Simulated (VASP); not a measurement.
# GaAs5 (P6/mmm) in VASP: notebook

Runs on GaAs5. Level: PBE. Tasks: relaxation of cell and atoms.

All numbers are computed with VASP 6.6.1; they aren't measurements. Logs are shortened: lines on timing, memory, paths and dates and some standing lists are left out, and cuts for length are marked.

## Step 1: The cell of the first run

The structure is hexagonal, space group P6/mmm (No. 191). The conventional cell has a = 5.229 Å, b = 5.229 Å, c = 6.102 Å, α = 90.00°, β = 90.00°, γ = 120.00°. Ga (site symmetry 6/mmm) has 14 As at 3.05 to 3.43 Å within 4.0 Å. Within 3.8 Å of As (site symmetry 3m) lie 8 As at 2.86 to 3.34 Å and 3 Ga at 3.43 Å. Within 4.0 Å of As (site symmetry 6/mmm) lie 2 Ga at 3.05 Å and 12 As at 3.34 Å.

The cell was generated, and may not be a known phase.

## Step 2: Relaxation of cell and atoms, PBE

Input file INCAR:

```
SYSTEM = GaAs5
PREC = Accurate
ENCUT = 600
EDIFF = 1E-7
ISMEAR = 0
SIGMA = 0.1
LREAL = .False.
LASPH = .True.
NELM = 100
ALGO = Normal
ISIF = 3
LWAVE = .False.
LCHARG = .False.
GGA = PE
IBRION = 2
NSW = 90
EDIFFG = -0.04
```

Input file KPOINTS:

```
regular mesh
0
Gamma
  6 6 4
  0 0 0
```

Input file POSCAR:

```
GaAs5
1.0
    5.2294230400      0.0000000000      0.0000000000
   -2.6147115200      4.5288132000      0.0000000000
    0.0000000000      0.0000000000      6.1019020100
Ga As
1 5
Direct
    0.0000000000      0.0000000000      0.0000000000
    0.3333333300      0.6666666700      0.7346208700
    0.3333333300      0.6666666700      0.2653791300
    0.6666666700      0.3333333300      0.2653791300
    0.6666666700      0.3333333300      0.7346208700
    0.0000000000      0.0000000000      0.5000000000
```

Potentials or basis: VASP PAW PBE potentials, release 64 (Ga_d, As).

Started as:

```console
> cat potpaw_PBE.64/Ga_d/POTCAR potpaw_PBE.64/As/POTCAR > POTCAR
> mpirun -np 1 vasp_std > vasp.out
```

OUTCAR:

```text
SYSTEM = GaAs5
   PREC = Accurate
   ENCUT = 600
   EDIFF = 1E-7
   ISMEAR = 0
   LREAL = .False.
   LASPH = .True.
   NELM = 100
   ISIF = 3
   GGA = PE
   IBRION = 2
   NSW = 90
   EDIFFG = -0.04

 ion  position               nearest neighbor table
   1  0.000  0.000  0.000-
   2  0.333  0.667  0.735-   3 2.86
   3  0.333  0.667  0.265-   2 2.86
   4  0.667  0.333  0.265-   5 2.86
   5  0.667  0.333  0.735-   4 2.86
   6  0.000  0.000  0.500-

  LATTYP: Found a hexagonal cell.
 ALAT       =     5.2294230400
 C/A-ratio  =     1.1668403882

  Lattice vectors:

 A1 = (   5.2294230400,   0.0000000000,   0.0000000000)
 A2 = (  -2.6147115200,   4.5288132000,   0.0000000000)
 A3 = (   0.0000000000,   0.0000000000,   6.1019020100)

Analysis of symmetry for initial positions (statically):
=====================================================================
 Subroutine PRICEL returns:
 Original cell was already a primitive cell.

 Routine SETGRP: Setting up the symmetry group for a
 hexagonal supercell.

 Subroutine GETGRP returns: Found 24 space group operations
 (whereof 24 operations were pure point group operations)
 out of a pool of 24 trial point group operations.

The static configuration has the point symmetry D_6h.

Analysis of symmetry for dynamics (positions and initial velocities):
=====================================================================
 Subroutine PRICEL returns:
 Original cell was already a primitive cell.

 Routine SETGRP: Setting up the symmetry group for a
 hexagonal supercell.

 Subroutine GETGRP returns: Found 24 space group operations
 (whereof 24 operations were pure point group operations)
 out of a pool of 24 trial point group operations.

The dynamic configuration has the point symmetry D_6h.

 Subroutine INISYM returns: Found 24 space group operations
 (whereof 24 operations are pure point group operations),
 and found     1 'primitive' translations

----------------------------------------------------------------------------------------

                                     Primitive cell

  volume of cell :     144.5118

  direct lattice vectors                    reciprocal lattice vectors
     5.229423040  0.000000000  0.000000000     0.191225684  0.110404200  0.000000000
    -2.614711520  4.528813200  0.000000000     0.000000000  0.220808401  0.000000000
     0.000000000  0.000000000  6.101902010     0.000000000  0.000000000  0.163883327

  length of vectors
     5.229423040  5.229423040  6.101902010     0.220808401  0.220808401  0.163883327

  position of ions in fractional coordinates (direct lattice)
     0.000000000  0.000000000  0.000000000
     0.333333330  0.666666670  0.734620870
     0.333333330  0.666666670  0.265379130
     0.666666670  0.333333330  0.265379130
     0.666666670  0.333333330  0.734620870
     0.000000000  0.000000000  0.500000000

  ion indices of the primitive-cell ions
   primitive index   ion index
                 1           1
                 2           2
                 3           3
                 4           4
                 5           5
                 6           6

----------------------------------------------------------------------------------------

 KPOINTS: regular mesh

Automatic generation of k-mesh.
 Grid dimensions read from file:
 generate k-points for:    6    6    4

 Generating k-lattice:

  Cartesian coordinates                     Fractional coordinates (reciprocal lattice)
     0.031870947  0.018400700  0.000000000     0.166666667  0.000000000  0.000000000
     0.000000000  0.036801400  0.000000000     0.000000000  0.166666667  0.000000000
     0.000000000  0.000000000  0.040970832     0.000000000  0.000000000  0.250000000

  Length of vectors
     0.036801400  0.036801400  0.040970832

  Shift w.r.t. Gamma in fractional coordinates (k-lattice)
     0.000000000  0.000000000  0.000000000

 Subroutine IBZKPT returns following result:
 ===========================================

 Found     21 irreducible k-points:

 Following reciprocal coordinates:
            Coordinates               Weight
  0.000000  0.000000  0.000000      1.000000
  0.166667  0.000000  0.000000      6.000000
  0.333333 -0.000000  0.000000      6.000000
  0.500000 -0.000000  0.000000      3.000000
  0.166667  0.166667  0.000000      6.000000
  0.333333  0.166667  0.000000     12.000000
[... 13 lines left out ...]
  0.333333  0.166667  0.500000     12.000000
  0.333333  0.333333  0.500000      2.000000
   k-points           NKPTS =     21   k-points in BZ     NKDIM =     21   number of bands    NBANDS=     23
   number of dos      NEDOS =    301   number of ions     NIONS =      6
   total plane-waves  NPLWV =  88200
   dimension x,y,z NGX =    42 NGY =   42 NGZ =   50
   dimension x,y,z NGXF=    84 NGYF=   84 NGZF=  100
   ions per type =               1   5
   NGX,Y,Z   is equivalent  to a cutoff of  13.35, 13.35, 13.62 a.u.
   NGXF,Y,Z  is equivalent  to a cutoff of  26.70, 26.70, 27.24 a.u.
 SYSTEM =  GaAs5
   PREC   = accura    normal or accurate (medium, high low for compatibility)
   ISTART =      0    job   : 0-new  1-cont  2-samecut
   ICHARG =      2    charge: 1-file 2-atom 10-const
   ISPIN  =      1    spin polarized calculation?
   LNONCOLLINEAR =      F non collinear calculations
   LSORBIT =      F    spin-orbit coupling
   LASPH  =      T    aspherical Exc in radial PAW
   ENCUT  =  600.0 eV  44.10 Ry    6.64 a.u.  10.44 10.44 12.19*2*pi/ulx,y,z
   NELM   =    100;   NELMIN=  2; NELMDL= -5     # of ELM steps
   EDIFF  = 0.1E-06   stopping-criterion for ELM
   LREAL  =      F    real-space projection
   EDIFFG = -.4E-01   stopping-criterion for IOM
   NSW    =     90    number of steps for IOM
   IBRION =      2    ionic relax: 0-MD 1-quasi-New 2-CG
   NFREE  =      1    steps in history (QN), initial steepest desc. (CG)
   ISIF   =      3    stress and relaxation
   ISYM   =      2    0-nonsym 1-usesym 2-fastsym
   POTIM  = 0.5000    time-step for ionic-motion
   TEBEG  =    0.0;   TEEND  =   0.0 temperature during run
   PSTRESS=    0.0 pullay stress
   NELECT =      38.0000    total number of electrons
   NUPDOWN=      -1.0000    fix difference up-down
   EMIN   =  10.00;   EMAX   =-10.00  energy-range for DOS
   EFERMI =   0.00;   METHOD = LEGACY
   ISMEAR =     0;   SIGMA  =   0.10  broadening in eV -4-tet -1-fermi 0-gaus
   EFERMI_NEDOS =   21; number of points for ismear=-14 and -15
   IALGO  =     38    algorithm
   IMIX   =      4    mixing-type and parameters
     AMIX     =   0.40;   BMIX     =  1.00
     AMIX_MAG =   1.60;   BMIX_MAG =  1.00
  volume/ion in A,a.u.               =      24.09       162.54
  Fermi-wavevector in a.u.,A,eV,Ry     =   1.048821  1.981985 14.966768  1.100026
  Thomas-Fermi vector in A             =   2.183759
   LORBIT       =      0    0 simple, 1 ext, 2 COOP (PROOUT), +10 PAW based schemes
   GGA     = PE    functional components
   LHFCALC =     F    Hartree Fock is set to
   AEXX    =    0.0000 exact exchange contribution
   IVDW    =     0    specifies the selected vdW correction
   LEPSILON=     F    determine dielectric tensor
   LRPA    =     F    only Hartree local field effects (RPA)
 conjugate gradient relaxation of ions
 non-spin polarized calculation
 Gauss-broadening in eV      SIGMA  =   0.10
  energy-cutoff  :      600.00
  volume of cell :      144.51
 maximum number of plane-waves:      4860
 NGX is ok and might be reduce to    42

--------------------------------------- Ionic step        1  -------------------------------------------

 number of electron      38.0000008 magnetization

 Free energy of the ion-electron system (eV)
  ---------------------------------------------------
  ext. energy  EPLUGINS =         0.00000000
  ---------------------------------------------------
  free energy    TOTEN  =       -23.54458464 eV

  energy without entropy =      -23.51938170  energy(sigma->0) =      -23.53198317

 E-fermi :   3.8590     XC(G=0):  -9.7363

 val. band max:        3.8586300826   @ k =   0.1667   0.0000   0.5000
 cond. band min:       3.9023844583   @ k =   0.3333   0.1667   0.2500
 fundamental gap:      0.0437543758
 Fermi energy:         3.8589941037

 k-point     1 :       0.0000    0.0000    0.0000
  band No.  band energies     occupation
      1     -10.7781      2.00000
      2     -10.7781      2.00000
      3     -10.7582      2.00000
      4     -10.7512      2.00000
      5     -10.7512      2.00000
      6      -9.0843      2.00000
[... 648 lines left out ...]
  FREE ENERGIE OF THE ION-ELECTRON SYSTEM (eV)
  ---------------------------------------------------
  free  energy   TOTEN  =       -24.4558735542 eV

  energy  without entropy=      -24.4404677480  energy(sigma->0) =      -24.44817065

[... ionic steps 4 to 8 ...]

--------------------------------------- Ionic step        9  -------------------------------------------

 number of electron      38.0000005 magnetization

------------------------ aborting loop because EDIFF is reached ----------------------------------------

  FORCE on cell =-STRESS in cart. coord.  units (eV):
  Direction    XX          YY          ZZ          XY          YZ          ZX
  --------------------------------------------------------------------------------------
  -------------------------------------------------------------------------------------
  Total       -0.0905069     -0.0905069      2.0517038      0.0000000      0.0000000      0.0000000
  in kB       -1.1486991     -1.1486991     26.0398832      0.0000000      0.0000000      0.0000000
  external PRESSURE =       7.9141616 kB  Pullay stress =       0.0000000 kB
[... 65 lines left out ...]
  energy  without entropy=      -24.5154301368  energy(sigma->0) =      -24.52115626

--------------------------------------- Ionic step       11  -------------------------------------------

 number of electron      38.0000003 magnetization

 Free energy of the ion-electron system (eV)
  ---------------------------------------------------
  ext. energy  EPLUGINS =         0.00000000
  ---------------------------------------------------
  free energy    TOTEN  =       -24.53405929 eV

  energy without entropy =      -24.52316789  energy(sigma->0) =      -24.52861359

 E-fermi :   5.3581     XC(G=0): -10.2775

 val. band max:        5.3547271782   @ k =   0.1667   0.0000   0.5000
 cond. band min:       5.4043767707   @ k =   0.3333   0.3333   0.2500
 fundamental gap:      0.0496495925
 Fermi energy:         5.3580877139

 k-point     1 :       0.0000    0.0000    0.0000
  band No.  band energies     occupation
      1      -9.5362      2.00000
      2      -9.5289      2.00000
      3      -9.5289      2.00000
      4      -9.5040      2.00000
      5      -9.5040      2.00000
      6      -9.1502      2.00000
[... 568 lines left out ...]
  FREE ENERGIE OF THE ION-ELECTRON SYSTEM (eV)
  ---------------------------------------------------
  free  energy   TOTEN  =       -24.5340592853 eV

  energy  without entropy=      -24.5231678944  energy(sigma->0) =      -24.52861359

 reached required accuracy - stopping structural energy minimisation
```

Wall time 17 min (1 thread of Intel Xeon 6975P-C (Granite Rapids), shared host); peak memory 0.34 GiB.

What came out:

```yaml
Free_energy: -24.5341 eV
Relaxed_volume: 20.96 Å³/atom
Relaxed_cell: a = 4.969 Å, b = 4.969 Å, c = 5.882 Å, α = 90.00°, β = 90.00°, γ = 120.00°
Space_group_after_relaxing_to_0.1_Å: P6/mmm (No. 191)
Energy_gained_by_relaxing: 164.9 meV/atom
Ionic_steps: 11
Pressure_after_relaxing: 0.0 GPa
Largest_force_after_relaxing: 0.007 eV/Å
Band_gap_on_the_k_mesh: zero (bands 19 and 20 overlap by 2.57 eV)
```

Forces in eV/Å, atoms in the order of the input:
```
Ga   0.000  0.000  0.000
As   0.000  0.000 -0.007
As   0.000  0.000  0.007
As   0.000  0.000  0.007
As   0.000  0.000 -0.007
As   0.000  0.000  0.000
```

Step by step:
```csv
step,energy change (eV),largest force (eV/Å),pressure (GPa),volume (Å³)
1,0.0000,0.8062,-8.87,144.51
2,-0.9050,0.1908,1.51,118.36
3,-0.9113,0.2646,0.44,119.97
4,-0.9110,0.2850,0.14,120.43
5,-0.9258,0.1566,0.13,120.95
6,-0.9262,0.1263,0.14,121.04
7,-0.9355,0.1146,0.11,121.56
8,-0.9636,0.1052,0.24,123.12
9,-0.9693,0.4280,0.79,126.24
10,-0.9823,0.1188,0.48,124.68
11,-0.9895,0.0071,-0.01,125.79
```

Final structure:
```yaml
crystal:
  lattice:
    - [4.96935, 0.00000, 0.00000]
    - [-2.48467, 4.30358, 0.00000]
    - [0.00000, 0.00000, 5.88169]
  atoms:
    - { symbol: Ga, position: [0.00000, 0.00000, 0.00000] }
    - { symbol: As, position: [0.33333, 0.66667, 0.71081] }
    - { symbol: As, position: [0.33333, 0.66667, 0.28919] }
    - { symbol: As, position: [0.66667, 0.33333, 0.28919] }
    - { symbol: As, position: [0.66667, 0.33333, 0.71081] }
    - { symbol: As, position: [0.00000, 0.00000, 0.50000] }
```

[end of part 1 of 2]

The gap in the log of VASP goes by the Fermi energy; the results here count the filled bands.